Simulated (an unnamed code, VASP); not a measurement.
**BN: VASP beside the unnamed code**

The input INCAR:

```
SYSTEM = BN
  PREC = Accurate
  ENCUT = 600
  EDIFF = 1E-6
  ISMEAR = 0
  SIGMA = 0.05
  LREAL = .False.
  LASPH = .True.
  NELM = 120
  ALGO = Normal
  ISIF = 2
  LWAVE = .False.
  LCHARG = .False.
  GGA = PE
  NBANDS = 36
  GGA_COMPAT = .False.
```

KPOINTS

```
Automatic mesh
0
Gamma
  10 10 2
  0 0 0
```

Contents of POSCAR:

```
BN
1.0
    1.8120810294     -1.8120810294      0.0000000000
    1.8120810294      0.0000000000     -1.8120810294
    8.0536934640      7.2483241176      6.4429547712
B N
6 6
Direct
    1.0000000000     -0.1759111111      0.3958000000
    0.3333333333      0.2314962963      0.2291333333
    0.6666666667      0.4166814815      0.5624666667
    1.0000000000      0.6018666667      0.8958000000
    0.3333333333      0.0092740741      0.7291333333
    0.6666666667      0.6389037037      0.0624666667
    0.6666666667      0.4722370370      0.4374666667
    1.0000000000      0.8796444444      0.2708000000
    0.3333333333      0.0648296296      0.6041333333
    0.6666666667      0.2500148148      0.9374666667
    0.0000000000     -0.3425777778      0.7708000000
    0.3333333333      0.2870518519      0.1041333333
```

Input for the unnamed code:

```yaml
crystal:
  lattice:
    - [1.8120810294, -1.8120810294, 0.0]
    - [1.8120810294, 0.0, -1.8120810294]
    - [8.053693464, 7.2483241176, 6.4429547712]
  atoms:
    - { symbol: B, position: [1.0, -0.1759111111, 0.3958] }
    - { symbol: B, position: [0.3333333333, 0.2314962963, 0.2291333333] }
    - { symbol: B, position: [0.6666666667, 0.4166814815, 0.5624666667] }
    - { symbol: B, position: [1.0, 0.6018666667, 0.8958] }
    - { symbol: B, position: [0.3333333333, 0.0092740741, 0.7291333333] }
    - { symbol: B, position: [0.6666666667, 0.6389037037, 0.0624666667] }
    - { symbol: "N", position: [0.6666666667, 0.472237037, 0.4374666667] }
    - { symbol: "N", position: [1.0, 0.8796444444, 0.2708] }
    - { symbol: "N", position: [0.3333333333, 0.0648296296, 0.6041333333] }
    - { symbol: "N", position: [0.6666666667, 0.2500148148, 0.9374666667] }
    - { symbol: "N", position: [0.0, -0.3425777778, 0.7708] }
    - { symbol: "N", position: [0.3333333333, 0.2870518519, 0.1041333333] }
basis:
  ecutwfc: 520.0
kpoints:
  mp_grid: { grid: [10, 10, 2] }
hamiltonian:
  xc: pbe
  pseudopotentials: { kind: paw, paw: { folder: soft_1 } }
scf:
  occupations: { method: gaussian, width: 0.05 }
output:
  forces: true
  stress: true
  eigenvalues: true
```

Alike in both runs: task single point; functional PBE; k mesh 10 × 10 × 2; occupations gaussian, width 0.05 eV; no spin polarisation.

```csv
,VASP,unnamed code
version,VASP 6.6.1,unnamed code
potentials or method,"VASP PAW PBE potentials, release 64 (B, N)","scalar-relativistic, plane waves, PAW"
plane-wave cutoff (eV),600,520
valence electrons in the cell,48,48
```

|  | VASP | unnamed code | unnamed code less VASP |
| --- | --- | --- | --- |
| gap on the k mesh at the Fermi level (eV) | 2.50 | 2.51 | +0.001 |
| least direct gap on the mesh (eV) | 3.54 | 3.54 | +0.005 |
| pressure (GPa) | 1.1 | 1.0 | -0.10 |
| traceless stress, the component that is largest in VASP (GPa) | 11.61 | 11.61 | +0.004 |
| rms of the force components (eV/Å) | 0.600 | 0.602 | +0.0020 |

Atom by atom the forces differ by 0.004 eV/Å (rms over components). With one functional, cell and mesh, what is left measures potentials, basis and numerics.

How long it took:

|  | VASP | unnamed code |
| --- | --- | --- |
| wall time | not given | 31 s |
| run on | 1 core | 2 threads |
| processor | virtual AMD Turin | Arm Neoverse N1 |
| launch command | `mpirun -np 1 vasp_std > vasp.out` | `dft run input.yaml --threads 2 --pin off --max-ram 4096MiB --backend cpu --events-out ev --progress --plain --runs-dir out` |

Each time is that of a single run on a shared host, so it is rough. A time includes anything else that the run computed. The unnamed code was a development build.
